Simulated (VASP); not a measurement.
# Fe (Fm-3m) in VASP: single point with LDA

Aim: the single point of Fe with LDA.

Program: VASP 6.6.1. These are calculated values, not measurements. Logs are shortened: lines on timing, memory, paths and dates and some standing lists are left out, and cuts for length are marked.

### 1 The cell of the first run

The structure is cubic, space group Fm-3m (No. 225). The conventional cell has a = 3.375 Å, b = 3.375 Å, c = 3.375 Å, α = 90.00°, β = 90.00°, γ = 90.00°. Within 3.2 Å of Fe (site symmetry m-3m) lie 12 Fe at 2.39 Å.

### 2 Single point, LDA

File INCAR:

```
PREC = Accurate
ENCUT = 520
EDIFF = 1E-6
ISMEAR = -1
SIGMA = 0.13605693000000002
LREAL = F
LASPH = T
NELM = 100
ALGO = Normal
ISIF = 2
LWAVE = F
LCHARG = F
GGA = CA
NBANDS = 10
```

File KPOINTS:

```
Automatic mesh
0
Gamma
  17 17 17
```

File POSCAR:

```
Fe
1.0
    0.0000000000      1.6873923114      1.6873923114
    1.6873923114      0.0000000000      1.6873923114
    1.6873923114      1.6873923114      0.0000000000
Fe
1
Direct
    0.0000000000      0.0000000000      0.0000000000
```

Potentials or basis: VASP PAW LDA potentials, release 64 (Fe).

The run is started by

```sh
$ cat potpaw_LDA.64/Fe/POTCAR > POTCAR
$ mpirun -np 1 vasp_std > vasp.out
```

OUTCAR:

```text
PREC = Accurate
   ENCUT = 520
   EDIFF = 1E-6
   ISMEAR = -1
   LREAL = F
   LASPH = T
   NELM = 100
   ISIF = 2
   GGA = CA

 ion  position               nearest neighbor table
   1  0.000  0.000  0.000-

  LATTYP: Found a face centered cubic cell.
 ALAT       =     3.3747846228

  Lattice vectors:

 A1 = (   0.0000000000,   1.6873923114,   1.6873923114)
 A2 = (   1.6873923114,   0.0000000000,   1.6873923114)
 A3 = (   1.6873923114,   1.6873923114,   0.0000000000)

Analysis of symmetry for initial positions (statically):
=====================================================================
 Subroutine PRICEL returns:
 Original cell was already a primitive cell.

 Routine SETGRP: Setting up the symmetry group for a
 face centered cubic supercell.

 Subroutine GETGRP returns: Found 48 space group operations
 (whereof 48 operations were pure point group operations)
 out of a pool of 48 trial point group operations.

The static configuration has the point symmetry O_h .

Analysis of symmetry for dynamics (positions and initial velocities):
=====================================================================
 Subroutine PRICEL returns:
 Original cell was already a primitive cell.

 Routine SETGRP: Setting up the symmetry group for a
 face centered cubic supercell.

 Subroutine GETGRP returns: Found 48 space group operations
 (whereof 48 operations were pure point group operations)
 out of a pool of 48 trial point group operations.

The dynamic configuration has the point symmetry O_h .

 Subroutine INISYM returns: Found 48 space group operations
 (whereof 48 operations are pure point group operations),
 and found     1 'primitive' translations

----------------------------------------------------------------------------------------

                                     Primitive cell

  volume of cell :       9.6090

  direct lattice vectors                    reciprocal lattice vectors
     0.000000000  1.687392311  1.687392311    -0.296315206  0.296315206  0.296315206
     1.687392311  0.000000000  1.687392311     0.296315206 -0.296315206  0.296315206
     1.687392311  1.687392311  0.000000000     0.296315206  0.296315206 -0.296315206

  length of vectors
     2.386333092  2.386333092  2.386333092     0.513232991  0.513232991  0.513232991

  position of ions in fractional coordinates (direct lattice)
     0.000000000  0.000000000  0.000000000

[... 66 lines left out ...]
   PREC   = accura    normal or accurate (medium, high low for compatibility)
   ISTART =      0    job   : 0-new  1-cont  2-samecut
   ICHARG =      2    charge: 1-file 2-atom 10-const
   ISPIN  =      1    spin polarized calculation?
   LNONCOLLINEAR =      F non collinear calculations
   LSORBIT =      F    spin-orbit coupling
   LASPH  =      T    aspherical Exc in radial PAW
   ENCUT  =  520.0 eV  38.22 Ry    6.18 a.u.   4.44  4.44  4.44*2*pi/ulx,y,z
   NELM   =    100;   NELMIN=  2; NELMDL= -5     # of ELM steps
   EDIFF  = 0.1E-05   stopping-criterion for ELM
   LREAL  =      F    real-space projection
[... 7 lines left out ...]
   TEBEG  =    0.0;   TEEND  =   0.0 temperature during run
   PSTRESS=    0.0 pullay stress
   NELECT =       8.0000    total number of electrons
   NUPDOWN=      -1.0000    fix difference up-down
   EMIN   =  10.00;   EMAX   =-10.00  energy-range for DOS
   EFERMI =   0.00;   METHOD = LEGACY
   ISMEAR =    -1;   SIGMA  =   0.14  broadening in eV -4-tet -1-fermi 0-gaus
   EFERMI_NEDOS =   21; number of points for ismear=-14 and -15
   IALGO  =     38    algorithm
   IMIX   =      4    mixing-type and parameters
     AMIX     =   0.40;   BMIX     =  1.00
     AMIX_MAG =   1.60;   BMIX_MAG =  1.00
  volume/ion in A,a.u.               =       9.61        64.84
  Fermi-wavevector in a.u.,A,eV,Ry     =   1.540088  2.910344 32.271249  2.371870
  Thomas-Fermi vector in A             =   2.646224
   LORBIT       =      0    0 simple, 1 ext, 2 COOP (PROOUT), +10 PAW based schemes
   GGA     = CA    functional components
   LHFCALC =     F    Hartree Fock is set to
   AEXX    =    0.0000 exact exchange contribution
   IVDW    =     0    specifies the selected vdW correction
   LEPSILON=     F    determine dielectric tensor
   LRPA    =     F    only Hartree local field effects (RPA)
 non-spin polarized calculation
  energy-cutoff  :      520.00
  volume of cell :        9.61
 maximum number of plane-waves:       273
 NGX is ok and might be reduce to    18
   NGX =  9   NGY =  9   NGZ =  9

 number of electron       7.9999994 magnetization

 Free energy of the ion-electron system (eV)
  ---------------------------------------------------
  ext. energy  EPLUGINS =         0.00000000
  ---------------------------------------------------
  free energy    TOTEN  =        -9.37218687 eV

  energy without entropy =       -9.27415492  energy(sigma->0) =       -9.32317090

 E-fermi :   7.4159     XC(G=0): -14.4177

 val. band max:        7.4142288553   @ k =   0.2941   0.1176   0.0000
 cond. band min:       7.4271885663   @ k =   0.1765   0.0588   0.0000
 fundamental gap:      0.0129597111
 Fermi energy:         7.4159317904

 k-point     1 :       0.0000    0.0000    0.0000
  band No.  band energies     occupation
      1      -1.7415      2.00000
      2       5.6033      2.00000
      3       5.6033      2.00000
      4       5.6033      2.00000
      5       7.3314      1.30099
      6       7.3314      1.30099
      7      31.3193      0.00000
      8      37.1874      0.00000
      9      37.1874      0.00000
     10      37.1874      0.00000
[... 287 lines left out ...]
 k-point    24 :      -0.1176    0.0588    0.0000
  band No.  band energies     occupation
      1      -0.7894      2.00000
      2       5.2421      2.00000
      3       5.8623      1.99998
      4       5.8692      1.99998
      5       7.0823      1.84146
      6       7.3945      1.07874
      7      29.7485      0.00000
      8      32.1827      0.00000
      9      35.7205      0.00000
     10      37.9840      0.00000

 [... further k-points ...]
[... 5 lines left out ...]
  --------------------------------------------------------------------------------------
  -------------------------------------------------------------------------------------
  Total        0.0286833      0.0286833      0.0286833      0.0000000      0.0000000      0.0000000
  in kB        4.7825721      4.7825721      4.7825721      0.0000000      0.0000000      0.0000000
  external PRESSURE =       4.7825721 kB  Pullay stress =       0.0000000 kB

 VOLUME and BASIS-vectors are now :
 -----------------------------------------------------------------------------
  energy-cutoff  :      520.00
  volume of cell :        9.61
      direct lattice vectors                 reciprocal lattice vectors
     0.000000000  1.687392311  1.687392311    -0.296315206  0.296315206  0.296315206
     1.687392311  0.000000000  1.687392311     0.296315206 -0.296315206  0.296315206
     1.687392311  1.687392311  0.000000000     0.296315206  0.296315206 -0.296315206

 POSITION                                       TOTAL-FORCE (eV/Angst)
 -----------------------------------------------------------------------------------
      0.00000      0.00000      0.00000         0.000000      0.000000      0.000000
 -----------------------------------------------------------------------------------
    total drift:                                0.000000     -0.000000      0.000000

  FREE ENERGIE OF THE ION-ELECTRON SYSTEM (eV)
  ---------------------------------------------------
  free  energy   TOTEN  =        -9.3721868712 eV

  energy  without entropy=       -9.2741549242  energy(sigma->0) =       -9.32317090
```

Wall time 25 s (1 thread of AMD EPYC 7R13, shared host); peak memory 0.1 GiB.

Results:

* Free energy: -9.3722 eV
* Pressure: 0.5 GPa
* Band gap on the k mesh: zero (band 4 reaches 8.77 eV, above the bottom of band 5 at 6.57 eV)

Caveat: the run has no spin polarisation. Spin polarisation is off, so any magnetic state and its effect on volume and gap are missing.
